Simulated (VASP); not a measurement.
A run of VASP 6.6.1 is set up as follows.

Contents of INCAR:

```
SYSTEM = Ba4Er
PREC     = Accurate       ! precision mode
ENCUT    = 500            ! plane-wave cutoff, eV
EDIFF    = 1E-7           ! SCF threshold, eV
ISMEAR   = 0              ! smearing method
SIGMA    = 0.2            ! smearing width, eV
LREAL    = .FALSE.        ! projectors in reciprocal space
LASPH    = .TRUE.         ! aspherical terms in the spheres
NELM     = 200            ! most SCF steps
ALGO     = Normal         ! electronic algorithm
ISIF     = 3              ! what is computed and relaxed
LWAVE    = .FALSE.        ! write WAVECAR
LCHARG   = .FALSE.        ! write CHGCAR
GGA      = PE             ! functional
IBRION   = 2              ! ionic algorithm
NSW      = 36             ! ionic steps
EDIFFG   = -0.08          ! ionic threshold
GGA_COMPAT= .FALSE.      
NELMIN   = 4            
LMAXMIX  = 6              ! l up to which the mixer works
```

KPOINTS

```
regular mesh
0
G
  3 3 3
  0 0 0
```

POSCAR

```
Ba4Er
1.0
    0.0000000000      5.6171235300      5.6171235300
    5.6171235300      0.0000000000      5.6171235300
    5.6171235300      5.6171235300      0.0000000000
Ba Er
8 2
Direct
    0.1250000000      0.1250000000      0.1250000000
    0.1250000000      0.1250000000      0.6250000000
    0.1250000000      0.6250000000      0.1250000000
    0.6250000000      0.1250000000      0.1250000000
    0.6250000000      0.6250000000      0.6250000000
    0.6250000000      0.6250000000      0.1250000000
    0.6250000000      0.1250000000      0.6250000000
    0.1250000000      0.6250000000      0.6250000000
    0.0000000000      0.0000000000      0.0000000000
    0.2500000000      0.2500000000      0.2500000000
```

Potentials or basis: VASP PAW PBE potentials, release 64 (Ba_sv, Er_3), 4f in core.

Command:

```sh
$ cat potpaw_PBE.64/Ba_sv/POTCAR potpaw_PBE.64/Er_3/POTCAR > POTCAR
$ mpirun -np 1 vasp_std > vasp.out
```

What does it give for the space group after relaxing (to 0.1 Å)?

Fd-3m (No. 227).

Predict the relaxed cell.

a = 9.658 Å, b = 9.658 Å, c = 9.658 Å, α = 60.00°, β = 60.00°, γ = 60.00°.

Predict the relaxed volume.

63.71 Å³/atom.

Estimate the band gap on the k mesh.

zero (bands 49 and 50 overlap by 0.04 eV).

Final structure:
```yaml
crystal:
  lattice:
    - [0.00000, 6.82953, 6.82953]
    - [6.82953, 0.00000, 6.82953]
    - [6.82953, 6.82953, 0.00000]
  atoms:
    - { symbol: Ba, position: [0.12500, 0.12500, 0.12500] }
    - { symbol: Ba, position: [0.12500, 0.12500, 0.62500] }
    - { symbol: Ba, position: [0.12500, 0.62500, 0.12500] }
    - { symbol: Ba, position: [0.62500, 0.12500, 0.12500] }
    - { symbol: Ba, position: [0.62500, 0.62500, 0.62500] }
    - { symbol: Ba, position: [0.62500, 0.62500, 0.12500] }
    - { symbol: Ba, position: [0.62500, 0.12500, 0.62500] }
    - { symbol: Ba, position: [0.12500, 0.62500, 0.62500] }
    - { symbol: Er, position: [0.00000, 0.00000, 0.00000] }
    - { symbol: Er, position: [0.25000, 0.25000, 0.25000] }
```

Caveat: the volume moved by over 15 % at a fixed basis, so the end points are rough; spin-orbit coupling is left out, which moves the levels of the heavy elements; the 4f electrons are frozen in the core, so they carry no moment and show no levels. Spin polarisation is off, so any magnetic state and its effect on volume and gap are missing.

Timing: the PBE cell relaxation behind this (10 atoms in its input) needed 6.6 min (wall time) on one MPI rank of Intel Xeon Platinum 8259CL (Skylake/Cascade Lake). The host was shared, so the time is rough.
